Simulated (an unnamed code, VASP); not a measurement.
# One calculation of B, two programs

INCAR

```
PREC = Accurate ; ENCUT = 500
EDIFF = 1E-7 ; ISMEAR = 0
SIGMA = 0.1 ; LREAL = F
LASPH = T ; NELM = 120
ALGO = Normal ; ISIF = 3
LWAVE = F ; LCHARG = F
GGA = PE ; IBRION = 2
NSW = 90 ; EDIFFG = -0.04
GGA_COMPAT = F ; NELMIN = 4
```

Contents of KPOINTS:

```
Automatic mesh
0
Gamma
  8 8 8
```

File POSCAR:

```
B
1.0
    2.4662637900      0.0000000000      0.0000000000
    0.0000000000      2.4662637900      0.0000000000
    0.0000000000      0.0000000000      2.1677235900
B
3
Direct
    0.5000000000      0.0000000000      0.9456100600
    0.0000000000      0.5000000000      0.9456100600
    0.0000000000      0.0000000000      0.7428543600
```

Input for the unnamed code:

```yaml
crystal:
  lattice:
    - [2.46626379, 0.0, 0.0]
    - [0.0, 2.46626379, 0.0]
    - [0.0, 0.0, 2.16772359]
  atoms:
    - { symbol: B, position: [0.5, 0.0, 0.94561006] }
    - { symbol: B, position: [0.0, 0.5, 0.94561006] }
    - { symbol: B, position: [0.0, 0.0, 0.74285436] }
basis:
  ecutwfc: 420
kpoints:
  mp_grid: { grid: [8, 8, 8] }
hamiltonian:
  xc: pbe
scf:
  occupations: { method: gaussian, width: 0.1 }
  lower_state_search: "off"
output:
  forces: true
  stress: true
  eigenvalues: true
relax:
  adjacent_minimum: "off"
  f_tol: 0.04
  max_steps: 70
  cell: { stress_tol: 0.4 }
```

Alike in both runs: task relaxation of cell and atoms; functional PBE; k mesh 8 × 8 × 8; occupations gaussian, width 0.1 eV; no spin polarisation.

```csv
,VASP,unnamed code
version,VASP 6.6.1,unnamed code
potentials or method,"VASP PAW PBE potentials, release 64 (B), cutoff 500 eV","scalar-relativistic, plane waves, PAW"
valence electrons in the cell,9,9
```

VASP gave:

```
gap on the k mesh at the Fermi level, each at its own relaxed structure (eV) : none
relaxed volume (Å³/atom)                                                     : 6.52
relaxed cell length with the largest relative difference (Å)                 : 2.689
```

Question: Estimate the unnamed code's values.

Answer: gap on the k mesh at the Fermi level, each at its own relaxed structure (eV): none; relaxed volume (Å³/atom): 6.51; relaxed cell length with the largest relative difference (Å): 2.693.

A gap of «none» marks a metal or a gap that the smearing closes.

The k mesh is coarse, so the values compare programs but aren't converged. Noted on VASP's run: the volume moved by over 15 %.

How long it took:

- unnamed code: 37 s of wall time on 1 thread of an Arm Neoverse N1, started by `dft run input.yaml --threads 1 --pin off --max-ram 2560MiB --backend cpu --events-out ev --progress --plain --runs-dir out`.

Each run was timed once on a host shared with other jobs, which can slow it. The unnamed code's time covers its whole relaxation, of 13 steps. The unnamed code was a development build.
